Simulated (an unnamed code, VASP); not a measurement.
**TaZn2B3 in VASP and in the unnamed code**

```
CELL_PARAMETERS angstrom
3.00975 0.00000 0.00000
0.00000 3.00975 0.00000
0.00000 0.00000 7.26099
ATOMIC_POSITIONS crystal
Ta 0.00000 0.00000 0.00000
Zn 0.00000 0.00000 0.34542
Zn 0.00000 0.00000 0.65458
B 0.50000 0.50000 0.24037
B 0.50000 0.50000 0.50000
B 0.50000 0.50000 0.75963
```

Change from the starting cell: species swapped into the Al3Ni2Pt type (P4/mmm, No. 123).

Alike in both runs: task relaxation of cell and atoms; functional PBE; k mesh 12 × 12 × 6; occupations gaussian, width 0.1 eV; no spin polarisation.

|  | VASP | unnamed code |
| --- | --- | --- |
| version | VASP 6.6.1 | unnamed code |
| potentials or method | VASP PAW PBE potentials, release 64 (Ta_pv, Zn, B) | scalar-relativistic, plane waves, PAW |
| plane-wave cutoff (eV) | 600 | 420 |
| valence electrons in the cell | 44 | 46 |

|  | VASP | unnamed code | unnamed code less VASP |
| --- | --- | --- | --- |
| gap on the k mesh at the Fermi level, each at its own relaxed structure (eV) | none | none | - |
| relaxed volume (Å³/atom) | 11.01 | 10.98 | -0.025 |
| relaxed length of the cell vector where the two differ most in proportion (Å) | 7.262 | 7.256 | -0.0056 |

A gap of «none» marks a metal or a gap that the smearing closes. VASP's potentials hold 44 valence electrons a cell and the unnamed code's 46, so a difference there can come from the potentials and not from the codes.

Spin-orbit coupling is off throughout.

How long it took:

- unnamed code: 140 s of wall time on 1 thread of an Arm Neoverse V1, started by `dft run input.yaml --threads 1 --pin off --max-ram 2560MiB --backend cpu --events-out ev --progress --plain --runs-dir out`.

Each run was timed once on a host shared with other jobs, which can slow it. The unnamed code's time covers its whole relaxation, of 8 steps. The unnamed code was a development build. These times show the scale of the cost.
